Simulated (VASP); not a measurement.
# TiCo2 (P6/mmm) in VASP: notebook

The runs below take TiCo2 through single point, relaxation of cell and atoms, with PBE.

Program: VASP 6.6.1. These are calculated values, not measurements. Logs are shortened: lines on timing, memory, paths and dates and some standing lists are left out, and cuts for length are marked.

## 1. The cell of the first run

The structure is hexagonal, space group P6/mmm (No. 191). The conventional cell has a = 3.935 Å, b = 3.935 Å, c = 2.802 Å, α = 90.00°, β = 90.00°, γ = 120.00°. Within 3.5 Å of Ti (site symmetry 6/mmm) lie 12 Co at 2.67 Å and 2 Ti at 2.80 Å. Within 3.0 Å of Co (site symmetry -6m2) lie 5 Co at 2.27 to 2.80 Å and 6 Ti at 2.67 Å.

## 2. Single point, PBE

File INCAR:

```
ALGO = Normal
EDIFF = 1E-6
ENCUT = 600
GGA = PE
GGA_COMPAT = F
ISIF = 2
ISMEAR = 0
LASPH = T
LCHARG = T
LELF = T
LREAL = F
LVHAR = T
LWAVE = F
NBANDS = 30
NELM = 120
PREC = Accurate
SIGMA = 0.1
```

File KPOINTS:

```
k-points
0
Gamma
  12 12 16
```

File POSCAR:

```
TiCo2
1.0
    3.9349253187      0.0000000000      0.0000000000
   -1.9674626593      3.4077452880      0.0000000000
    0.0000000000      0.0000000000      2.8015197662
Ti Co
1 2
Direct
    0.0000000000      0.0000000000      0.0000000000
    0.3333333333      0.6666666667      0.5000000000
    0.6666666667      0.3333333333      0.5000000000
```

Potentials or basis: VASP PAW PBE potentials, release 64 (Ti_sv, Co_sv).

Started as:

```
$ cat potpaw_PBE.64/Ti_sv/POTCAR potpaw_PBE.64/Co_sv/POTCAR > POTCAR
$ mpirun -np 1 vasp_std > vasp.out
```

OUTCAR:

```text
EDIFF = 1E-6
   ENCUT = 600
   GGA = PE
   ISIF = 2
   ISMEAR = 0
   LASPH = T
   LREAL = F
   NELM = 120
   PREC = Accurate

 ion  position               nearest neighbor table
   1  0.000  0.000  0.000-   2 2.67   3 2.67   2 2.67   3 2.67   2 2.67   2 2.67   3 2.67   3 2.67
                             3 2.67   3 2.67   2 2.67   2 2.67
   2  0.333  0.667  0.500-   3 2.27   3 2.27   3 2.27   1 2.67   1 2.67   1 2.67   1 2.67   1 2.67
                             1 2.67
   3  0.667  0.333  0.500-   2 2.27   2 2.27   2 2.27   1 2.67   1 2.67   1 2.67   1 2.67   1 2.67
                             1 2.67

  LATTYP: Found a hexagonal cell.
 ALAT       =     3.9349253187
 C/A-ratio  =     0.7119626268

  Lattice vectors:

 A1 = (   3.9349253187,   0.0000000000,   0.0000000000)
 A2 = (  -1.9674626593,   3.4077452880,   0.0000000000)
 A3 = (   0.0000000000,   0.0000000000,   2.8015197662)

Analysis of symmetry for initial positions (statically):
=====================================================================
 Subroutine PRICEL returns:
 Original cell was already a primitive cell.

 Routine SETGRP: Setting up the symmetry group for a
 hexagonal supercell.

 Subroutine GETGRP returns: Found 24 space group operations
 (whereof 24 operations were pure point group operations)
 out of a pool of 24 trial point group operations.

The static configuration has the point symmetry D_6h.

Analysis of symmetry for dynamics (positions and initial velocities):
=====================================================================
 Subroutine PRICEL returns:
 Original cell was already a primitive cell.

 Routine SETGRP: Setting up the symmetry group for a
 hexagonal supercell.

 Subroutine GETGRP returns: Found 24 space group operations
 (whereof 24 operations were pure point group operations)
 out of a pool of 24 trial point group operations.

The dynamic configuration has the point symmetry D_6h.

 Subroutine INISYM returns: Found 24 space group operations
 (whereof 24 operations are pure point group operations),
 and found     1 'primitive' translations

----------------------------------------------------------------------------------------

                                     Primitive cell

  volume of cell :      37.5662

  direct lattice vectors                    reciprocal lattice vectors
     3.934925319  0.000000000  0.000000000     0.254134429  0.146724581  0.000000000
    -1.967462659  3.407745288  0.000000000     0.000000000  0.293449162  0.000000000
     0.000000000  0.000000000  2.801519766     0.000000000  0.000000000  0.356949115

  length of vectors
     3.934925319  3.934925319  2.801519766     0.293449162  0.293449162  0.356949115

  position of ions in fractional coordinates (direct lattice)
     0.000000000  0.000000000  0.000000000
     0.333333333  0.666666667  0.500000000
     0.666666667  0.333333333  0.500000000

  ion indices of the primitive-cell ions
   primitive index   ion index
                 1           1
                 2           2
                 3           3

----------------------------------------------------------------------------------------

 KPOINTS: k-points

Automatic generation of k-mesh.
 Grid dimensions read from file:
 generate k-points for:   12   12   16

 Generating k-lattice:

  Cartesian coordinates                     Fractional coordinates (reciprocal lattice)
     0.021177869  0.012227048  0.000000000     0.083333333  0.000000000  0.000000000
     0.000000000  0.024454097  0.000000000     0.000000000  0.083333333  0.000000000
     0.000000000  0.000000000  0.022309320     0.000000000  0.000000000  0.062500000

  Length of vectors
     0.024454097  0.024454097  0.022309320

  Shift w.r.t. Gamma in fractional coordinates (k-lattice)
     0.000000000  0.000000000  0.000000000

 Subroutine IBZKPT returns following result:
 ===========================================

 Found    171 irreducible k-points:

 Following reciprocal coordinates:
            Coordinates               Weight
  0.000000  0.000000  0.000000      1.000000
  0.083333 -0.000000  0.000000      6.000000
  0.166667 -0.000000  0.000000      6.000000
  0.250000 -0.000000  0.000000      6.000000
  0.333333 -0.000000  0.000000      6.000000
  0.416667  0.000000  0.000000      6.000000
[... 16 lines left out ...]
  0.250000 -0.000000  0.062500     12.000000
  0.333333 -0.000000  0.062500     12.000000
 [... further k-points ...]
   k-points           NKPTS =    171   k-points in BZ     NKDIM =    171   number of bands    NBANDS=     30
   number of dos      NEDOS =    301   number of ions     NIONS =      3
   total plane-waves  NPLWV =  24576
   dimension x,y,z NGX =    32 NGY =   32 NGZ =   24
   dimension x,y,z NGXF=    64 NGYF=   64 NGZF=   48
   ions per type =               1   2
   NGX,Y,Z   is equivalent  to a cutoff of  13.52, 13.52, 14.24 a.u.
   NGXF,Y,Z  is equivalent  to a cutoff of  27.04, 27.04, 28.48 a.u.
 SYSTEM =  unknown system
   PREC   = accura    normal or accurate (medium, high low for compatibility)
   ISTART =      0    job   : 0-new  1-cont  2-samecut
   ICHARG =      2    charge: 1-file 2-atom 10-const
   ISPIN  =      1    spin polarized calculation?
   LNONCOLLINEAR =      F non collinear calculations
   LSORBIT =      F    spin-orbit coupling
   LASPH  =      T    aspherical Exc in radial PAW
   ENCUT  =  600.0 eV  44.10 Ry    6.64 a.u.   7.86  7.86  5.60*2*pi/ulx,y,z
   NELM   =    120;   NELMIN=  2; NELMDL= -5     # of ELM steps
   EDIFF  = 0.1E-05   stopping-criterion for ELM
   LREAL  =      F    real-space projection
   EDIFFG = 0.1E-04   stopping-criterion for IOM
   NSW    =      0    number of steps for IOM
   IBRION =     -1    ionic relax: 0-MD 1-quasi-New 2-CG
   NFREE  =      0    steps in history (QN), initial steepest desc. (CG)
   ISIF   =      2    stress and relaxation
   ISYM   =      2    0-nonsym 1-usesym 2-fastsym
   POTIM  = 0.5000    time-step for ionic-motion
   TEBEG  =    0.0;   TEEND  =   0.0 temperature during run
   PSTRESS=    0.0 pullay stress
   NELECT =      46.0000    total number of electrons
   NUPDOWN=      -1.0000    fix difference up-down
   EMIN   =  10.00;   EMAX   =-10.00  energy-range for DOS
   EFERMI =   0.00;   METHOD = LEGACY
   ISMEAR =     0;   SIGMA  =   0.10  broadening in eV -4-tet -1-fermi 0-gaus
   EFERMI_NEDOS =   21; number of points for ismear=-14 and -15
   IALGO  =     38    algorithm
   IMIX   =      4    mixing-type and parameters
     AMIX     =   0.40;   BMIX     =  1.00
     AMIX_MAG =   1.60;   BMIX_MAG =  1.00
  volume/ion in A,a.u.               =      12.52        84.50
  Fermi-wavevector in a.u.,A,eV,Ry     =   1.751439  3.309740 41.736394  3.067538
  Thomas-Fermi vector in A             =   2.821964
   LORBIT       =      0    0 simple, 1 ext, 2 COOP (PROOUT), +10 PAW based schemes
   GGA     = PE    functional components
   LHFCALC =     F    Hartree Fock is set to
   AEXX    =    0.0000 exact exchange contribution
   IVDW    =     0    specifies the selected vdW correction
   LEPSILON=     F    determine dielectric tensor
   LRPA    =     F    only Hartree local field effects (RPA)
 non-spin polarized calculation
 Gauss-broadening in eV      SIGMA  =   0.10
  energy-cutoff  :      600.00
  volume of cell :       37.57
 maximum number of plane-waves:      1277
 NGX is ok and might be reduce to    32
   NGX = 15   NGY = 15   NGZ = 11

 number of electron      45.9999962 magnetization

 Free energy of the ion-electron system (eV)
  ---------------------------------------------------
  ext. energy  EPLUGINS =         0.00000000
  ---------------------------------------------------
  free energy    TOTEN  =       -22.26925170 eV

  energy without entropy =      -22.24652821  energy(sigma->0) =      -22.25788996

 E-fermi :  10.8505     XC(G=0): -13.0580

 val. band max:       10.8490766304   @ k =   0.1667   0.1667   0.0625
 cond. band min:      10.8509203042   @ k =   0.3333   0.1667   0.3125
 fundamental gap:      0.0018436738
 Fermi energy:        10.8504701452

 k-point     1 :       0.0000    0.0000    0.0000
  band No.  band energies     occupation
      1     -84.0974      2.00000
      2     -84.0112      2.00000
      3     -47.6180      2.00000
      4     -47.6180      2.00000
      5     -47.3339      2.00000
      6     -47.3339      2.00000
[... 22 lines left out ...]
     29      19.0288      0.00000
     30      19.0288      0.00000

 k-point     2 :       0.0833   -0.0000    0.0000
  band No.  band energies     occupation
      1     -84.0960      2.00000
      2     -84.0125      2.00000
      3     -47.6197      2.00000
      4     -47.6144      2.00000
      5     -47.3381      2.00000
      6     -47.3322      2.00000
[... 22 lines left out ...]
     29      17.8254      0.00000
     30      18.0513      0.00000

 k-point     3 :       0.1667   -0.0000    0.0000
  band No.  band energies     occupation
      1     -84.0923      2.00000
      2     -84.0163      2.00000
      3     -47.6241      2.00000
      4     -47.6039      2.00000
      5     -47.3495      2.00000
      6     -47.3273      2.00000
[... 22 lines left out ...]
     29      16.3190      0.00000
     30      16.8279      0.00000

 k-point     4 :       0.2500   -0.0000    0.0000
  band No.  band energies     occupation
      1     -84.0864      2.00000
      2     -84.0222      2.00000
      3     -47.6298      2.00000
      4     -47.5895      2.00000
      5     -47.3666      2.00000
      6     -47.3213      2.00000
[... 22 lines left out ...]
     29      14.9910      0.00000
     30      15.6526      0.00000

 k-point     5 :       0.3333   -0.0000    0.0000
  band No.  band energies     occupation
      1     -84.0792      2.00000
      2     -84.0294      2.00000
      3     -47.6354      2.00000
      4     -47.5730      2.00000
      5     -47.3853      2.00000
      6     -47.3153      2.00000
[... 22 lines left out ...]
     29      13.9598      0.00000
     30      14.5504      0.00000
[... 526 lines left out ...]
     29      17.9097      0.00000
     30      18.1507      0.00000

 k-point    22 :       0.1667   -0.0000    0.0625
  band No.  band energies     occupation
      1     -84.0921      2.00000
      2     -84.0161      2.00000
      3     -47.6239      2.00000
      4     -47.6036      2.00000
      5     -47.3492      2.00000
      6     -47.3272      2.00000
[... 22 lines left out ...]
     29      16.3995      0.00000
     30      16.9441      0.00000

 k-point    23 :       0.2500   -0.0000    0.0625
  band No.  band energies     occupation
      1     -84.0862      2.00000
      2     -84.0220      2.00000
      3     -47.6296      2.00000
      4     -47.5892      2.00000
      5     -47.3664      2.00000
      6     -47.3211      2.00000
[... 22 lines left out ...]
     29      15.0682      0.00000
     30      15.8116      0.00000

 k-point    24 :       0.3333   -0.0000    0.0625
  band No.  band energies     occupation
      1     -84.0790      2.00000
      2     -84.0293      2.00000
      3     -47.6350      2.00000
      4     -47.5730      2.00000
      5     -47.3848      2.00000
      6     -47.3152      2.00000
[... 22 lines left out ...]
     29      14.0255      0.00000
     30      14.8096      0.00000

 [... further k-points ...]
[... 5 lines left out ...]
  --------------------------------------------------------------------------------------
  -------------------------------------------------------------------------------------
  Total       -0.5200256     -0.5200256     -0.5125238     -0.0000000     -0.0000000      0.0000000
  in kB      -22.1787969    -22.1787969    -21.8588515     -0.0000000     -0.0000000      0.0000000
  external PRESSURE =     -22.0721484 kB  Pullay stress =       0.0000000 kB

 VOLUME and BASIS-vectors are now :
 -----------------------------------------------------------------------------
  energy-cutoff  :      600.00
  volume of cell :       37.57
      direct lattice vectors                 reciprocal lattice vectors
     3.934925319  0.000000000  0.000000000     0.254134429  0.146724581  0.000000000
    -1.967462659  3.407745288  0.000000000     0.000000000  0.293449162  0.000000000
     0.000000000  0.000000000  2.801519766     0.000000000  0.000000000  0.356949115

 POSITION                                       TOTAL-FORCE (eV/Angst)
 -----------------------------------------------------------------------------------
      0.00000      0.00000      0.00000        -0.000000      0.000000      0.000000
     -0.00000      2.27183      1.40076         0.000000      0.000000      0.000000
      1.96746      1.13592      1.40076        -0.000000      0.000000      0.000000
 -----------------------------------------------------------------------------------
    total drift:                               -0.000000      0.000000      0.000000

  FREE ENERGIE OF THE ION-ELECTRON SYSTEM (eV)
  ---------------------------------------------------
  free  energy   TOTEN  =       -22.2692517006 eV

  energy  without entropy=      -22.2465282126  energy(sigma->0) =      -22.25788996
```

It took 2 min on 1 thread of Intel Xeon Platinum 8488C (Sapphire Rapids), shared host; peak memory 0.32 GiB.

Results:

| Quantity | Value |
| --- | --- |
| Free energy | -22.2693 eV |
| Pressure | -2.2 GPa |
| Band gap on the k mesh | zero (bands 23 and 24 overlap by 0.71 eV) |

Caveat: the run has no spin polarisation.

## 3. Relaxation of cell and atoms, PBE

This run uses another cell than the first one, of 12.46 Å³/atom.

File INCAR:

```
SYSTEM = TiCo2
PREC = Accurate ; ENCUT = 600
EDIFF = 1E-7 ; ISMEAR = 0
SIGMA = 0.1 ; LREAL = .FALSE.
LASPH = .TRUE. ; NELM = 100
ALGO = Fast ; ISIF = 3
LWAVE = .FALSE. ; LCHARG = .FALSE.
GGA = PE ; IBRION = 2
NSW = 100 ; EDIFFG = -0.01
```

File KPOINTS:

```
Automatic mesh
0
G
  12 12 16
  0 0 0
```

File POSCAR:

```
TiCo2
1.0
    3.9549730174      0.0000000000      0.0000000000
   -1.9774865087      3.4251071044      0.0000000000
    0.0000000000      0.0000000000      2.7595582612
Ti Co
1 2
Direct
    0.0000000000      0.0000000000      0.0000000000
    0.3333333333      0.6666666667      0.5000000000
    0.6666666667      0.3333333333      0.5000000000
```

Potentials or basis: VASP PAW PBE potentials, release 64 (Ti_sv, Co).

Started as:

```
$ cat potpaw_PBE.64/Ti_sv/POTCAR potpaw_PBE.64/Co/POTCAR > POTCAR
$ mpirun -np 1 vasp_std > vasp.out
```

Run time: 9 min. Hardware: 1 thread of Intel Xeon Platinum 8488C (Sapphire Rapids), shared host; peak memory 0.3 GiB.

Results (log left out):

```yaml
Free_energy: -22.1306 eV
Relaxed_volume: 12.49 Å³/atom
Relaxed_cell: a = 3.928 Å, b = 3.928 Å, c = 2.805 Å, α = 90.00°, β = 90.00°, γ = 120.00°
Space_group_after_relaxing_to_0.1_Å: P6/mmm (No. 191)
Energy_gained_by_relaxing: 1.7 meV/atom
Ionic_steps: 5
Pressure_after_relaxing: -0.1 GPa
Band_gap_on_the_k_mesh: zero (bands 15 and 16 overlap by 0.71 eV)
```

Stress tensor (GPa, compression positive):
```
-0.09  0.00  0.00
 0.00 -0.09  0.00
 0.00  0.00 -0.02
```

The path:
```tsv
step	energy change (eV)	largest force (eV/Å)	pressure (GPa)	volume (Å³)
1	0.0000	0.0000	-0.30	37.38
2	-0.0035	0.0000	0.71	37.25
3	-0.0039	0.0000	1.18	37.19
4	-0.0052	0.0000	-0.32	37.55
5	-0.0052	0.0000	-0.07	37.48
```

Final structure:
```
Ti Co
1.0
     3.92813    0.00000    0.00000
    -1.96406    3.40186    0.00000
     0.00000    0.00000    2.80491
Ti Co
1 2
Cartesian
  0.0000 0.0000 0.0000
  0.0000 2.2679 1.4025
  1.9641 1.1340 1.4025
```

Levels at points of the mesh, in eV from the Fermi level:
| k point | band 13 | band 14 | band 15 | band 16 | band 17 | band 18 |
| --- | --- | --- | --- | --- | --- | --- |
| (0.00, 0.00, 0.00) | -1.42 | -0.65 | -0.65 | -0.10 | -0.10 | 0.18 |
| (0.50, 0.00, 0.00) | -1.04 | -0.76 | -0.09 | 0.31 | 0.34 | 1.53 |
| (0.00, 0.00, 0.50) | -0.85 | -0.85 | 0.39 | 1.00 | 1.94 | 1.94 |
| (0.50, 0.00, 0.50) | -0.71 | -0.35 | -0.16 | 0.23 | 0.36 | 1.49 |

Caveat: the run has no spin polarisation. Spin polarisation is off, so any magnetic state and its effect on volume and gap are missing.
